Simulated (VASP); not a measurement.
# Cr (Pm-3m) in VASP: notebook

Runs on Cr. Level: PBE. Tasks: single point.

Everything below comes from runs of VASP 6.6.1. Logs are shortened: lines on timing, memory, paths and dates and some standing lists are left out, and cuts for length are marked.

**1. The cell of the first run**

Symmetry: Pm-3m, No. 221, cubic system. Conventional cell: a = 2.370 Å, b = 2.370 Å, c = 2.370 Å, α = 90.00°, β = 90.00°, γ = 90.00°. Within 3.1 Å of Cr (site symmetry m-3m) lie 6 Cr at 2.37 Å.

This isn't the form of Cr at room conditions, which is bcc.

**2. Single point, PBE**

Contents of INCAR:

```
  PREC = Accurate
  ENCUT = 500
  EDIFF = 1E-6
  ISMEAR = -1
  SIGMA = 0.06122561905347299
  LREAL = F
  LASPH = T
  NELM = 120
  ALGO = Normal
  ISIF = 2
  LWAVE = F
  LCHARG = F
  GGA = PE
  NBANDS = 12
  GGA_COMPAT = F
```

Contents of KPOINTS:

```
Automatic mesh
0
Gamma
  23 23 23
```

Contents of POSCAR:

```
Cr
1.0
    2.3700129015      0.0000000000      0.0000000000
    0.0000000000      2.3700129015      0.0000000000
    0.0000000000      0.0000000000      2.3700129015
Cr
1
Direct
    0.0000000000      0.0000000000      0.0000000000
```

Potentials or basis: VASP PAW PBE potentials, release 64 (Cr_pv).

Launch:

```bash
> cat potpaw_PBE.64/Cr_pv/POTCAR > POTCAR
> mpirun -np 1 vasp_std > vasp.out
```

OUTCAR:

```text
PREC = Accurate
   ENCUT = 500
   EDIFF = 1E-6
   ISMEAR = -1
   LREAL = F
   LASPH = T
   NELM = 120
   ISIF = 2
   GGA = PE

 ion  position               nearest neighbor table
   1  0.000  0.000  0.000-

  LATTYP: Found a simple cubic cell.
 ALAT       =     2.3700129015

  Lattice vectors:

 A1 = (   2.3700129015,   0.0000000000,   0.0000000000)
 A2 = (   0.0000000000,   2.3700129015,   0.0000000000)
 A3 = (   0.0000000000,   0.0000000000,   2.3700129015)

Analysis of symmetry for initial positions (statically):
=====================================================================
 Subroutine PRICEL returns:
 Original cell was already a primitive cell.

 Routine SETGRP: Setting up the symmetry group for a
 simple cubic supercell.

 Subroutine GETGRP returns: Found 48 space group operations
 (whereof 48 operations were pure point group operations)
 out of a pool of 48 trial point group operations.

The static configuration has the point symmetry O_h .

Analysis of symmetry for dynamics (positions and initial velocities):
=====================================================================
 Subroutine PRICEL returns:
 Original cell was already a primitive cell.

 Routine SETGRP: Setting up the symmetry group for a
 simple cubic supercell.

 Subroutine GETGRP returns: Found 48 space group operations
 (whereof 48 operations were pure point group operations)
 out of a pool of 48 trial point group operations.

The dynamic configuration has the point symmetry O_h .

 Subroutine INISYM returns: Found 48 space group operations
 (whereof 48 operations are pure point group operations),
 and found     1 'primitive' translations

----------------------------------------------------------------------------------------

                                     Primitive cell

  volume of cell :      13.3123

  direct lattice vectors                    reciprocal lattice vectors
     2.370012901  0.000000000  0.000000000     0.421938631  0.000000000  0.000000000
     0.000000000  2.370012901  0.000000000     0.000000000  0.421938631  0.000000000
     0.000000000  0.000000000  2.370012901     0.000000000  0.000000000  0.421938631

  length of vectors
     2.370012901  2.370012901  2.370012901     0.421938631  0.421938631  0.421938631

  position of ions in fractional coordinates (direct lattice)
     0.000000000  0.000000000  0.000000000

  ion indices of the primitive-cell ions
   primitive index   ion index
                 1           1

----------------------------------------------------------------------------------------

 KPOINTS: Automatic mesh

Automatic generation of k-mesh.
 Grid dimensions read from file:
 generate k-points for:   23   23   23

 Generating k-lattice:

  Cartesian coordinates                     Fractional coordinates (reciprocal lattice)
     0.018345158  0.000000000  0.000000000     0.043478261  0.000000000  0.000000000
     0.000000000  0.018345158  0.000000000     0.000000000  0.043478261  0.000000000
     0.000000000  0.000000000  0.018345158     0.000000000  0.000000000  0.043478261

  Length of vectors
     0.018345158  0.018345158  0.018345158

  Shift w.r.t. Gamma in fractional coordinates (k-lattice)
     0.000000000  0.000000000  0.000000000

 Subroutine IBZKPT returns following result:
 ===========================================

 Found    364 irreducible k-points:

 Following reciprocal coordinates:
            Coordinates               Weight
  0.000000  0.000000  0.000000      1.000000
  0.043478  0.000000  0.000000      6.000000
  0.086957  0.000000  0.000000      6.000000
  0.130435  0.000000  0.000000      6.000000
  0.173913  0.000000  0.000000      6.000000
  0.217391  0.000000  0.000000      6.000000
[... 16 lines left out ...]
  0.478261  0.043478  0.000000     24.000000
  0.086957  0.086957  0.000000     12.000000
 [... further k-points ...]
   k-points           NKPTS =    364   k-points in BZ     NKDIM =    364   number of bands    NBANDS=     12
   number of dos      NEDOS =    301   number of ions     NIONS =      1
   total plane-waves  NPLWV =   5832
   dimension x,y,z NGX =    18 NGY =   18 NGZ =   18
   dimension x,y,z NGXF=    36 NGYF=   36 NGZF=   36
   ions per type =               1
   NGX,Y,Z   is equivalent  to a cutoff of  12.63, 12.63, 12.63 a.u.
   NGXF,Y,Z  is equivalent  to a cutoff of  25.25, 25.25, 25.25 a.u.
 SYSTEM =  unknown system
   PREC   = accura    normal or accurate (medium, high low for compatibility)
   ISTART =      0    job   : 0-new  1-cont  2-samecut
   ICHARG =      2    charge: 1-file 2-atom 10-const
   ISPIN  =      1    spin polarized calculation?
   LNONCOLLINEAR =      F non collinear calculations
   LSORBIT =      F    spin-orbit coupling
   LASPH  =      T    aspherical Exc in radial PAW
   ENCUT  =  500.0 eV  36.75 Ry    6.06 a.u.   4.32  4.32  4.32*2*pi/ulx,y,z
   NELM   =    120;   NELMIN=  2; NELMDL= -5     # of ELM steps
   EDIFF  = 0.1E-05   stopping-criterion for ELM
   LREAL  =      F    real-space projection
   EDIFFG = 0.1E-04   stopping-criterion for IOM
   NSW    =      0    number of steps for IOM
   IBRION =     -1    ionic relax: 0-MD 1-quasi-New 2-CG
   NFREE  =      0    steps in history (QN), initial steepest desc. (CG)
   ISIF   =      2    stress and relaxation
   ISYM   =      2    0-nonsym 1-usesym 2-fastsym
   POTIM  = 0.5000    time-step for ionic-motion
   TEBEG  =    0.0;   TEEND  =   0.0 temperature during run
   PSTRESS=    0.0 pullay stress
   NELECT =      12.0000    total number of electrons
   NUPDOWN=      -1.0000    fix difference up-down
   EMIN   =  10.00;   EMAX   =-10.00  energy-range for DOS
   EFERMI =   0.00;   METHOD = LEGACY
   ISMEAR =    -1;   SIGMA  =   0.06  broadening in eV -4-tet -1-fermi 0-gaus
   EFERMI_NEDOS =   21; number of points for ismear=-14 and -15
   IALGO  =     38    algorithm
   IMIX   =      4    mixing-type and parameters
     AMIX     =   0.40;   BMIX     =  1.00
     AMIX_MAG =   1.60;   BMIX_MAG =  1.00
  volume/ion in A,a.u.               =      13.31        89.84
  Fermi-wavevector in a.u.,A,eV,Ry     =   1.581434  2.988478 34.027287  2.500935
  Thomas-Fermi vector in A             =   2.681510
   LORBIT       =      0    0 simple, 1 ext, 2 COOP (PROOUT), +10 PAW based schemes
   GGA     = PE    functional components
   LHFCALC =     F    Hartree Fock is set to
   AEXX    =    0.0000 exact exchange contribution
   IVDW    =     0    specifies the selected vdW correction
   LEPSILON=     F    determine dielectric tensor
   LRPA    =     F    only Hartree local field effects (RPA)
 non-spin polarized calculation
  energy-cutoff  :      500.00
  volume of cell :       13.31
 maximum number of plane-waves:       350
 NGX is ok and might be reduce to    18
   NGX =  9   NGY =  9   NGZ =  9

 number of electron      12.0000023 magnetization

 Free energy of the ion-electron system (eV)
  ---------------------------------------------------
  ext. energy  EPLUGINS =         0.00000000
  ---------------------------------------------------
  free energy    TOTEN  =        -8.49555174 eV

  energy without entropy =       -8.47733601  energy(sigma->0) =       -8.48644388

 E-fermi :   9.1547     XC(G=0): -12.7409

 val. band max:        9.1537050170   @ k =   0.3043   0.3043   0.0870
 cond. band min:       9.1724112261   @ k =   0.3913   0.1739   0.1304
 fundamental gap:      0.0187062091
 Fermi energy:         9.1547482759

 k-point     1 :       0.0000    0.0000    0.0000
  band No.  band energies     occupation
      1     -33.4224      2.00000
      2     -33.4224      2.00000
      3     -33.4224      2.00000
      4       1.9530      2.00000
      5       6.1385      2.00000
      6       6.1385      2.00000
      7      11.4879      0.00000
      8      11.4879      0.00000
      9      11.4879      0.00000
     10      16.6466      0.00000
     11      28.2659      0.00000
     12      28.2659      0.00000

 k-point     2 :       0.0435    0.0000    0.0000
  band No.  band energies     occupation
      1     -33.4400      2.00000
      2     -33.4209      2.00000
      3     -33.4209      2.00000
      4       2.0118      2.00000
      5       6.1510      2.00000
      6       6.1796      2.00000
      7      11.4482      0.00000
      8      11.4482      0.00000
      9      11.4909      0.00000
     10      16.6466      0.00000
     11      27.6506      0.00000
     12      28.3549      0.00000

 k-point     3 :       0.0870    0.0000    0.0000
  band No.  band energies     occupation
      1     -33.4916      2.00000
      2     -33.4166      2.00000
      3     -33.4166      2.00000
      4       2.1856      2.00000
      5       6.1877      2.00000
      6       6.3010      2.00000
      7      11.3336      0.00000
      8      11.3336      0.00000
      9      11.4998      0.00000
     10      16.6465      0.00000
     11      26.3106      0.00000
     12      28.6175      0.00000
[... 286 lines left out ...]
 k-point    23 :       0.4783    0.0435    0.0000
  band No.  band energies     occupation
      1     -34.3312      2.00000
      2     -33.3582      2.00000
      3     -33.3401      2.00000
      4       6.1506      2.00000
      5       6.8941      2.00000
      6       8.2499      2.00000
      7       9.6613      0.00051
      8       9.8807      0.00001
      9      11.6193      0.00000
     10      16.0955      0.00000
     11      16.6608      0.00000
     12      29.7916      0.00000

 k-point    24 :       0.0870    0.0870    0.0000
  band No.  band energies     occupation
      1     -33.4896      2.00000
      2     -33.4813      2.00000
      3     -33.4107      2.00000
      4       2.4151      2.00000
      5       6.2923      2.00000
      6       6.4092      2.00000
      7      11.1742      0.00000
      8      11.3182      0.00000
      9      11.3764      0.00000
     10      16.6465      0.00000
     11      26.4414      0.00000
     12      26.7327      0.00000

 [... further k-points ...]

------------------------ aborting loop because EDIFF is reached ----------------------------------------

  FORCE on cell =-STRESS in cart. coord.  units (eV):
  Direction    XX          YY          ZZ          XY          YZ          ZX
  --------------------------------------------------------------------------------------
  -------------------------------------------------------------------------------------
  Total       -0.5805467     -0.5805467     -0.5805467      0.0000000      0.0000000     -0.0000000
  in kB      -69.8707819    -69.8707819    -69.8707819      0.0000000      0.0000000     -0.0000000
  external PRESSURE =     -69.8707819 kB  Pullay stress =       0.0000000 kB

 VOLUME and BASIS-vectors are now :
 -----------------------------------------------------------------------------
  energy-cutoff  :      500.00
  volume of cell :       13.31
      direct lattice vectors                 reciprocal lattice vectors
     2.370012901  0.000000000  0.000000000     0.421938631  0.000000000  0.000000000
     0.000000000  2.370012901  0.000000000     0.000000000  0.421938631  0.000000000
     0.000000000  0.000000000  2.370012901     0.000000000  0.000000000  0.421938631

 POSITION                                       TOTAL-FORCE (eV/Angst)
 -----------------------------------------------------------------------------------
      0.00000      0.00000      0.00000         0.000000      0.000000      0.000000
 -----------------------------------------------------------------------------------
    total drift:                                0.000000      0.000000     -0.000000

  FREE ENERGIE OF THE ION-ELECTRON SYSTEM (eV)
  ---------------------------------------------------
  free  energy   TOTEN  =        -8.4955517377 eV

  energy  without entropy=       -8.4773360142  energy(sigma->0) =       -8.48644388
```

It took 61 s on 1 thread of AMD EPYC 7R13, shared host; peak memory 0.13 GiB.

What came out:

```
Free energy            : -8.4956 eV
Pressure               : -7.0 GPa
Band gap on the k mesh : zero (bands 6 and 7 overlap by 1.59 eV)
```

Caveat: the cell stands under tension; the run has no spin polarisation. Spin polarisation is off, so any magnetic state and its effect on volume and gap are missing.

**3. Single point, PBE**

This run uses another cell than the first one, of 13.57 Å³/atom.

INCAR, as its differences from that of step 2:

```diff
@@ -11,4 +11,6 @@
   LWAVE = F
-  LCHARG = F
+  LCHARG = T
   GGA = PE
+  LELF = T
+  LVHAR = T
   NBANDS = 12
```

KPOINTS is that of step 2.

Contents of POSCAR:

```
Cr
1.0
    2.3851089321      0.0000000000      0.0000000000
    0.0000000000      2.3851089321      0.0000000000
    0.0000000000      0.0000000000      2.3851089321
Cr
1
Direct
    0.0000000000      0.0000000000      0.0000000000
```

Potentials or basis: VASP PAW PBE potentials, release 64 (Cr_pv).

Launch:

```bash
> cat potpaw_PBE.64/Cr_pv/POTCAR > POTCAR
> mpirun -np 1 vasp_std > vasp.out
```

Wall time 63 s (1 thread of AMD EPYC 7R13, shared host); peak memory 0.13 GiB.

Results (log left out):

| Item | Value |
| --- | --- |
| Free energy | -8.4823 eV |
| Pressure | -9.9 GPa |
| Band gap on the k mesh | zero (bands 6 and 7 overlap by 1.55 eV) |

Levels at points of the mesh, in eV from the Fermi level:
```tsv
k point	band 2	band 3	band 4	band 5	band 6	band 7	band 8	band 9	band 10	band 11
(0.00, 0.00, 0.00)	-42.60	-42.60	-7.13	-2.94	-2.94	2.27	2.27	2.27	7.48	18.88
```

Caveat: the cell stands under tension; the run has no spin polarisation. Spin polarisation is off, so any magnetic state and its effect on volume and gap are missing.

**4. Single point, PBE**

This run uses another cell than the first one, of 12.03 Å³/atom.

Contents of INCAR:

```
SYSTEM = Cr
ALGO = Normal ; EDIFF = 1E-6
ENCUT = 500 ; GGA = PE
GGA_COMPAT = .False. ; ISIF = 2
ISMEAR = -1 ; LASPH = .True.
LCHARG = .False. ; LREAL = .False.
LWAVE = .False. ; NBANDS = 12
NELM = 120 ; PREC = Accurate
SIGMA = 0.06122561905347299
```

Contents of KPOINTS:

```
k-points
0
Gamma
  46 46 46
  0 0 0
```

Contents of POSCAR:

```
Cr
1.0
    2.2914772414      0.0000000000      0.0000000000
    0.0000000000      2.2914772414      0.0000000000
    0.0000000000      0.0000000000      2.2914772414
Cr
1
Direct
    0.0000000000      0.0000000000      0.0000000000
```

Launch:

```bash
> cat potpaw_PBE.64/Cr_pv/POTCAR > POTCAR
> mpirun -np 1 vasp_std > vasp.out
```

Wall time 6.7 min (1 thread of AMD EPYC 7R13, shared host); peak memory 0.39 GiB.

Results (log left out):

```
Free energy            : -8.4766 eV
Pressure               : 13.3 GPa
Band gap on the k mesh : zero (bands 6 and 7 overlap by 2.02 eV)
```

Levels at points of the mesh, in eV from the Fermi level:
```csv
k point,band 3,band 4,band 5,band 6,band 7,band 8,band 9,band 10
"(0.00, 0.00, 0.00)",-42.45,-7.58,-3.44,-3.44,2.67,2.67,2.67,7.57
"(0.50, 0.00, 0.00)",-42.34,-3.20,-2.62,-0.69,0.53,0.53,2.86,7.55
"(0.50, 0.50, 0.00)",-42.23,-4.96,-1.77,0.99,0.99,4.05,6.57,6.57
"(0.50, 0.50, 0.50)",-43.33,-3.21,-3.21,-3.21,4.17,4.17,7.57,11.21
```

Caveat: the cell stands under pressure; the run has no spin polarisation.

**5. Single point, PBE**

This run uses another cell than the first one, of 12.29 Å³/atom.

Contents of INCAR:

```
PREC     = Accurate       # precision mode
ENCUT    = 500            # plane-wave cutoff, eV
EDIFF    = 1E-6           # SCF threshold, eV
ISMEAR   = -1             # smearing method
SIGMA    = 0.06122561905347299 # smearing width, eV
LREAL    = False          # projectors in reciprocal space
LASPH    = True           # aspherical terms in the spheres
NELM     = 120            # most SCF steps
ALGO     = Normal         # electronic algorithm
ISIF     = 2              # what is computed and relaxed
LWAVE    = False          # write WAVECAR
LCHARG   = False          # write CHGCAR
GGA      = PE             # functional
NBANDS   = 12             # bands
GGA_COMPAT= False
```

Contents of KPOINTS:

```
regular mesh
0
Gamma
  46 46 46
```

Contents of POSCAR:

```
Cr
1.0
    2.3076149368      0.0000000000      0.0000000000
    0.0000000000      2.3076149368      0.0000000000
    0.0000000000      0.0000000000      2.3076149368
Cr
1
Direct
    0.0000000000      0.0000000000      0.0000000000
```

Launch:

```bash
> cat potpaw_PBE.64/Cr_pv/POTCAR > POTCAR
> mpirun -np 1 vasp_std > vasp.out
```

Wall time 6.6 min (1 thread of AMD EPYC 7R13, shared host); peak memory 0.4 GiB.

Results (log left out):

| Quantity | Value |
| --- | --- |
| Free energy | -8.4941 eV |
| Pressure | 8.3 GPa |
| Band gap on the k mesh | zero (bands 6 and 7 overlap by 1.96 eV) |

Levels at points of the mesh, in eV from the Fermi level:
```tsv
k point	band 4	band 5	band 6	band 7	band 8	band 9
(0.00, 0.00, 0.00)	-7.51	-3.35	-3.35	2.60	2.60	2.60
(0.50, 0.00, 0.00)	-3.16	-2.55	-0.69	0.52	0.52	2.78
(0.50, 0.50, 0.00)	-4.81	-1.74	0.97	0.97	3.93	6.43
(0.50, 0.50, 0.50)	-3.11	-3.11	-3.11	4.05	4.05	7.55
```

Caveat: the cell stands under pressure; the run has no spin polarisation.

**6. Summary**

```tsv
cell	k mesh	gap on the mesh (eV)	pressure (GPa)
a = 2.370 Å, 1 atom	23 × 23 × 23	none	-7.0
a = 2.385 Å, 1 atom	23 × 23 × 23	none	-9.9
a = 2.291 Å, 1 atom	46 × 46 × 46	none	13.3
a = 2.308 Å, 1 atom	46 × 46 × 46	none	8.3
```

Alike in all rows: task single point; level PBE; potentials or basis VASP PAW PBE potentials, release 64 (Cr_pv); no spin polarisation; cutoff (eV) 500; smearing fermi-dirac 0.0612256 eV.

Caveats: the run has no spin polarisation; the cell stands under tension (at least some runs); the cell stands under pressure (at least some runs).

Absolute energies hang on the potentials; compare differences alone.
